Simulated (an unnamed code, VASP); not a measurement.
# One calculation of Ta, two programs

```
Ta
1.0
     4.79555    0.00000    0.00000
    -2.39778    4.15307    0.00000
     0.00000    0.00000    2.70516
Ta
3
Cartesian
  0.0000 0.0000 0.0000
  0.0000 2.7687 1.3526
  2.3978 1.3844 1.3526
```

Alike in both runs: task relaxation of cell and atoms; functional PBEsol; k mesh 12 × 12 × 18; occupations gaussian, width 0.1 eV; no spin polarisation.

```csv
,VASP,unnamed code
version,VASP 6.6.1,unnamed code
potentials or method,"VASP PAW PBE potentials, release 64 (Ta_pv)","scalar-relativistic, plane waves, PAW"
plane-wave cutoff (eV),600,420
valence electrons in the cell,33,39
```

|  | VASP | unnamed code | unnamed code less VASP |
| --- | --- | --- | --- |
| gap on the k mesh at the Fermi level, each at its own relaxed structure (eV) | none | none | - |
| relaxed volume (Å³/atom) | 18.01 | 17.99 | -0.020 |
| relaxed length of the cell vector where the two differ most in proportion (Å) | 2.695 | 2.694 | -0.0015 |

VASP's potentials were made for PBE, not for PBEsol. A gap of «none» marks a metal or a gap that the smearing closes. VASP's potentials hold 33 valence electrons a cell and the unnamed code's 39, so a difference there can come from the potentials and not from the codes.

Neither program's run includes spin-orbit coupling.
